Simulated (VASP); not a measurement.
# Mg9O8 (a cell with a defect) in VASP: notebook

Mg9O8 (a cell with a defect) is run at these levels: PBE+D3(BJ); tasks: single point, molecular dynamics.

All numbers are computed with VASP 6.6.1; they aren't measurements. Logs are shortened: lines on timing, memory, paths and dates and some standing lists are left out, and cuts for length are marked.

### Step 1. The cell of the first run

The cell holds a defect, 17 atoms: a = 5.538 Å, b = 5.538 Å, c = 5.538 Å, α = 60.00°, β = 60.00°, γ = 60.00°.

### Step 2. Single point, PBE+D3(BJ)

Contents of INCAR:

```
ALGO = Normal ; EDIFF = 1E-7
ENCUT = 520 ; GGA = PE
ISIF = 2 ; ISMEAR = -1
IVDW = 12 ; LASPH = True
LCHARG = False ; LREAL = Auto
LWAVE = False ; NBANDS = 47
NELM = 60 ; PREC = Accurate
SIGMA = 0.02
```

Contents of KPOINTS:

```
k-points
0
Gamma
  2 2 2
```

Contents of POSCAR:

```
Mg9O8
1.0
    0.0000000000      3.9160000000      3.9160000000
    3.9160000000      0.0000000000      3.9160000000
    3.9160000000      3.9160000000      0.0000000000
Mg O
9 8
Direct
   -0.0293287426      0.0874952980     -0.0290019191
    0.0052872332     -0.0058710205      0.5089089541
   -0.0212970285      0.4805620349     -0.0197341251
   -0.0195134945      0.4877026559      0.5481911110
    0.5083220117     -0.0057557730      0.0055372245
    0.5003513768     -0.0003911391      0.4994780610
    0.5495563840      0.4872648586     -0.0205112984
    0.5014754822      0.4843914988      0.5014365716
    0.1065084563      0.6599572367      0.1029552081
    0.2483994835      0.2573207503      0.2487069852
    0.2785030426      0.2369206803      0.7437004668
    0.2576279508      0.7431032538      0.2584464527
    0.2868498175      0.7324471289      0.7224374648
    0.7434085758      0.2368671805      0.2787019284
    0.7383600724      0.2481502001      0.7384365620
    0.7253955131      0.7311047488      0.2850589283
    0.7400737657      0.7765371070      0.7403391242
```

Potentials or basis: VASP PAW PBE potentials, release 64 (Mg, O).

Run with:

```sh
$ cat potpaw_PBE.64/Mg/POTCAR potpaw_PBE.64/O/POTCAR > POTCAR
$ mpirun -np 1 vasp_std > vasp.out
```

OUTCAR:

```text
EDIFF = 1E-7
   ENCUT = 520
   GGA = PE
   ISIF = 2
   ISMEAR = -1
   IVDW = 12
   LASPH = True
   LREAL = Auto
   NELM = 60
   PREC = Accurate
 IVDW          = 12

 ion  position               nearest neighbor table
   1  0.971  0.087  0.971-  14 1.84  11 1.84  15 1.86   9 1.94   3 2.23  12 2.27   7 2.27   4 2.28
                            16 2.38  13 2.38   2 2.75   5 2.76   6 2.79   6 2.80   5 2.85   2 2.85
   2  0.005  0.994  0.509-  17 1.90  15 1.90  14 1.93  13 1.95  12 1.96  10 1.98   6 2.73   3 2.75
                             5 2.75   8 2.75   1 2.75   4 2.77   4 2.78   5 2.79   8 2.79   6 2.81
   3  0.979  0.481  0.980-  17 1.90  14 1.90  11 1.91   9 1.95  10 2.12  16 2.18  13 2.20   1 2.23
                             7 2.36   4 2.37   5 2.74   2 2.75   8 2.77   8 2.78   2 2.83   5 2.83
   4  0.980  0.488  0.548-  17 1.90  15 1.91  11 1.95   9 2.02  16 2.03  10 2.08  12 2.09   1 2.28
                             3 2.37   7 2.39   6 2.76   8 2.76   2 2.77   2 2.78   6 2.80   8 2.80
   5  0.508  0.994  0.006-  17 1.90  15 1.90  11 1.93  16 1.95  12 1.97  10 1.98   6 2.73   3 2.74
                             2 2.75   8 2.75   1 2.76   7 2.77   7 2.78   8 2.79   2 2.79   6 2.81
   6  0.500  1.000  0.499-  14 1.88  17 1.88  11 1.89  13 1.89  16 1.90  10 1.97   8 2.69   5 2.73
                             2 2.73   4 2.76   7 2.76   1 2.79   7 2.80   4 2.80   1 2.80   2 2.81
   7  0.550  0.487  0.979-  17 1.90  15 1.90  14 1.95   9 2.01  13 2.04  10 2.09  12 2.10   1 2.27
                             3 2.36   4 2.39   6 2.76   8 2.76   5 2.77   5 2.78   8 2.80   6 2.80
   8  0.501  0.484  0.501-  13 1.84  14 1.84  11 1.84  16 1.85  15 1.86  12 1.91   6 2.69   2 2.75
                             5 2.75   4 2.76   7 2.76   3 2.77   3 2.78   5 2.79   2 2.79   7 2.80
   9  0.107  0.660  0.103-  13 1.75  16 1.75  12 1.78  10 1.82   1 1.94   3 1.95   7 2.01   4 2.02
                             2 3.05   5 3.06   6 3.16   6 3.17   5 3.25   8 3.26   2 3.26   8 3.28
  10  0.248  0.257  0.249-   9 1.82   6 1.97   5 1.98   2 1.98   4 2.08   7 2.09   3 2.12
  11  0.279  0.237  0.744-   1 1.84   8 1.84   6 1.89   3 1.91   5 1.93   4 1.95
  12  0.258  0.743  0.258-   9 1.78   8 1.91   2 1.96   5 1.97   4 2.09   7 2.10   1 2.27
  13  0.287  0.732  0.722-   9 1.75   8 1.84   6 1.89   2 1.95   7 2.04   3 2.20   1 2.38
  14  0.743  0.237  0.279-   1 1.84   8 1.84   6 1.88   3 1.90   2 1.93   7 1.95
  15  0.738  0.248  0.738-   8 1.86   1 1.86   2 1.90   5 1.90   7 1.90   4 1.91
  16  0.725  0.731  0.285-   9 1.75   8 1.85   6 1.90   5 1.95   4 2.03   3 2.18   1 2.38
  17  0.740  0.777  0.740-   6 1.88   2 1.90   5 1.90   7 1.90   3 1.90   4 1.90

  LATTYP: Found a face centered cubic cell.
 ALAT       =     7.8320000000

  Lattice vectors:

 A1 = (   0.0000000000,   3.9160000000,   3.9160000000)
 A2 = (   3.9160000000,   0.0000000000,   3.9160000000)
 A3 = (   3.9160000000,   3.9160000000,   0.0000000000)

Analysis of symmetry for initial positions (statically):
=====================================================================
 Subroutine PRICEL returns:
 Original cell was already a primitive cell.

 Routine SETGRP: Setting up the symmetry group for a
 face centered cubic supercell.

 Subroutine GETGRP returns: Found  1 space group operations
 (whereof  1 operations were pure point group operations)
 out of a pool of 48 trial point group operations.

The static configuration has the point symmetry C_1 .

Analysis of symmetry for dynamics (positions and initial velocities):
=====================================================================
 Subroutine PRICEL returns:
 Original cell was already a primitive cell.

 Routine SETGRP: Setting up the symmetry group for a
 face centered cubic supercell.

 Subroutine GETGRP returns: Found  1 space group operations
 (whereof  1 operations were pure point group operations)
 out of a pool of 48 trial point group operations.

The dynamic configuration has the point symmetry C_1 .

 Subroutine INISYM returns: Found  1 space group operations
 (whereof  1 operations are pure point group operations),
 and found     1 'primitive' translations

----------------------------------------------------------------------------------------

                                     Primitive cell

  volume of cell :     120.1042

  direct lattice vectors                    reciprocal lattice vectors
     0.000000000  3.916000000  3.916000000    -0.127681307  0.127681307  0.127681307
     3.916000000  0.000000000  3.916000000     0.127681307 -0.127681307  0.127681307
     3.916000000  3.916000000  0.000000000     0.127681307  0.127681307 -0.127681307

  length of vectors
     5.538060310  5.538060310  5.538060310     0.221150512  0.221150512  0.221150512
[... 51 lines left out ...]
    -0.063840654  0.063840654  0.063840654     0.500000000  0.000000000  0.000000000
     0.063840654 -0.063840654  0.063840654     0.000000000  0.500000000  0.000000000
     0.063840654  0.063840654 -0.063840654     0.000000000  0.000000000  0.500000000

  Length of vectors
     0.110575256  0.110575256  0.110575256

  Shift w.r.t. Gamma in fractional coordinates (k-lattice)
     0.000000000  0.000000000  0.000000000

 Subroutine IBZKPT returns following result:
 ===========================================

 Found      8 irreducible k-points:

 Following reciprocal coordinates:
            Coordinates               Weight
  0.000000  0.000000  0.000000      1.000000
  0.500000  0.000000  0.000000      1.000000
  0.000000  0.500000  0.000000      1.000000
  0.000000  0.000000  0.500000      1.000000
  0.500000  0.500000  0.500000      1.000000
  0.500000  0.500000  0.000000      1.000000
  0.000000  0.500000  0.500000      1.000000
  0.500000  0.000000  0.500000      1.000000
   k-points           NKPTS =      8   k-points in BZ     NKDIM =      8   number of bands    NBANDS=     47
   number of dos      NEDOS =    301   number of ions     NIONS =     17
   total plane-waves  NPLWV =  74088
   dimension x,y,z NGX =    42 NGY =   42 NGZ =   42
   dimension x,y,z NGXF=    84 NGYF=   84 NGZF=   84
   ions per type =               9   8
   NGX,Y,Z   is equivalent  to a cutoff of  12.61, 12.61, 12.61 a.u.
   NGXF,Y,Z  is equivalent  to a cutoff of  25.22, 25.22, 25.22 a.u.
 SYSTEM =  unknown system
   PREC   = accura    normal or accurate (medium, high low for compatibility)
   ISTART =      0    job   : 0-new  1-cont  2-samecut
   ICHARG =      2    charge: 1-file 2-atom 10-const
   ISPIN  =      1    spin polarized calculation?
   LNONCOLLINEAR =      F non collinear calculations
   LSORBIT =      F    spin-orbit coupling
   LASPH  =      T    aspherical Exc in radial PAW
   ENCUT  =  520.0 eV  38.22 Ry    6.18 a.u.  10.30 10.30 10.30*2*pi/ulx,y,z
   NELM   =     60;   NELMIN=  2; NELMDL= -5     # of ELM steps
   EDIFF  = 0.1E-06   stopping-criterion for ELM
   LREAL  =      T    real-space projection
   EDIFFG = 0.1E-05   stopping-criterion for IOM
   NSW    =      0    number of steps for IOM
   IBRION =     -1    ionic relax: 0-MD 1-quasi-New 2-CG
   NFREE  =      0    steps in history (QN), initial steepest desc. (CG)
   ISIF   =      2    stress and relaxation
   ISYM   =      2    0-nonsym 1-usesym 2-fastsym
   POTIM  = 0.5000    time-step for ionic-motion
   TEBEG  =    0.0;   TEEND  =   0.0 temperature during run
   PSTRESS=    0.0 pullay stress
   NELECT =      66.0000    total number of electrons
   NUPDOWN=      -1.0000    fix difference up-down
   EMIN   =  10.00;   EMAX   =-10.00  energy-range for DOS
   EFERMI =   0.00;   METHOD = LEGACY
   ISMEAR =    -1;   SIGMA  =   0.02  broadening in eV -4-tet -1-fermi 0-gaus
   EFERMI_NEDOS =   21; number of points for ismear=-14 and -15
   IALGO  =     38    algorithm
   IMIX   =      4    mixing-type and parameters
     AMIX     =   0.40;   BMIX     =  1.00
     AMIX_MAG =   1.60;   BMIX_MAG =  1.00
  volume/ion in A,a.u.               =       7.06        47.68
  Fermi-wavevector in a.u.,A,eV,Ry     =   1.340922  2.533975 24.464246  1.798071
  Thomas-Fermi vector in A             =   2.469196
   LORBIT       =      0    0 simple, 1 ext, 2 COOP (PROOUT), +10 PAW based schemes
   GGA     = PE    functional components
   LHFCALC =     F    Hartree Fock is set to
   AEXX    =    0.0000 exact exchange contribution
   IVDW    =    12    specifies the selected vdW correction
   LEPSILON=     F    determine dielectric tensor
   LRPA    =     F    only Hartree local field effects (RPA)
 non-spin polarized calculation
  energy-cutoff  :      520.00
  volume of cell :      120.10
 maximum number of plane-waves:      3287
 NGX is ok and might be reduce to    42

 number of electron      65.9999999 magnetization

 Free energy of the ion-electron system (eV)
  ---------------------------------------------------
  ext. energy  EPLUGINS =         0.00000000
  ---------------------------------------------------
  free energy    TOTEN  =       -67.48469073 eV

  energy without entropy =      -67.48048707  energy(sigma->0) =      -67.48258890

 E-fermi :  13.9842     XC(G=0): -12.5421

 val. band max:       13.9455747656   @ k =   0.0000   0.5000   0.0000
 cond. band min:      14.0270351191   @ k =   0.5000   0.0000   0.5000
 fundamental gap:      0.0814603535
 Fermi energy:        13.9841763404

 k-point     1 :       0.0000    0.0000    0.0000
  band No.  band energies     occupation
      1     -13.0809      2.00000
      2     -11.4554      2.00000
      3     -11.2364      2.00000
      4     -11.0313      2.00000
      5     -10.9283      2.00000
      6     -10.6066      2.00000
[... 373 lines left out ...]
     44      18.5448      0.00000
     45      18.7039      0.00000
 [bands above 45 left out]

------------------------ aborting loop because EDIFF is reached ----------------------------------------

 Edisp (eV)   -7.08828

 E8    (eV) :    -2.8187

  FORCE on cell =-STRESS in cart. coord.  units (eV):
  Direction    XX          YY          ZZ          XY          YZ          ZX
  --------------------------------------------------------------------------------------
  -------------------------------------------------------------------------------------
  Total      89.12535    81.86011    89.17410    -1.25428    -1.02330     0.32752
  in kB    1188.92313  1092.00555  1189.57348   -16.73199   -13.65072     4.36905
  external pressure =     1156.83 kB  Pullay stress =        0.00 kB

 VOLUME and BASIS-vectors are now :
 -----------------------------------------------------------------------------
  energy-cutoff  :      520.00
  volume of cell :      120.10
      direct lattice vectors                 reciprocal lattice vectors
     0.000000000  3.916000000  3.916000000    -0.127681307  0.127681307  0.127681307
     3.916000000  0.000000000  3.916000000     0.127681307 -0.127681307  0.127681307
     3.916000000  3.916000000  0.000000000     0.127681307  0.127681307 -0.127681307

 POSITION                                       TOTAL-FORCE (eV/Angst)
 -----------------------------------------------------------------------------------
      4.14506      7.60358      4.14378        -0.063987      0.022673     -0.048627
      5.88590      2.01359      3.91371        -0.018393     -0.001124     -0.000097
      5.72060      7.67132      5.71448         0.019790     -0.004815      0.064605
      4.05656      5.98630      5.74943        -0.004696      0.016045     -0.008669
      3.91514      2.01227      5.88405        -0.006912      0.005860     -0.016092
      5.87042      3.91533      5.87384        -0.006910     -0.001276     -0.015071
[... 9 lines left out ...]
      3.97930      3.95694      5.70366         0.072971     -0.066738     -0.062847
      5.94009      5.79730      5.93905        -0.088498      0.037816     -0.074566
 -----------------------------------------------------------------------------------
    total drift:                               -0.005246     -0.015625     -0.000765

  FREE ENERGIE OF THE ION-ELECTRON SYSTEM (eV)
  ---------------------------------------------------
  free  energy   TOTEN  =       -74.5729682544 eV

  energy  without entropy=      -74.5687645920  energy(sigma->0) =      -74.57086642
```

Run time: 4.2 min. Hardware: 1 thread of Intel Xeon 8259CL, shared host; peak memory 0.27 GiB.

Results:

```yaml
Free_energy: -74.5730 eV
Pressure: 115.7 GPa
Largest_force: 0.129 eV/Å
Band_gap_on_the_k_mesh: zero (bands 33 and 34 overlap by 0.83 eV)
Dispersion_energy_per_atom: -0.417 eV
```

Forces on the atoms (eV/Å):
```
Mg  -0.064  0.023 -0.049
Mg  -0.018 -0.001  0.000
Mg   0.020 -0.005  0.065
Mg  -0.005  0.016 -0.009
Mg  -0.007  0.006 -0.016
Mg  -0.007 -0.001 -0.015
Mg   0.010  0.004 -0.013
Mg   0.015 -0.001  0.032
Mg   0.068 -0.056 -0.011
O   -0.067  0.067 -0.032
O    0.066 -0.070 -0.044
O    0.043  0.098  0.071
O   -0.058 -0.035  0.024
O   -0.048 -0.056  0.059
O    0.068  0.041  0.076
O    0.073 -0.067 -0.063
O   -0.088  0.038 -0.075
```

Stress tensor (GPa, compression positive):
```
118.89  -1.67   0.44
 -1.67 109.20  -1.37
  0.44  -1.37 118.96
```

Caveat: the k points lie up to 0.69 Å⁻¹ apart, too coarse for converged energies and pressures of a metal.

(Continued in part 2 of 2.)

The gap in the log of VASP goes by the Fermi energy; the results here count the filled bands.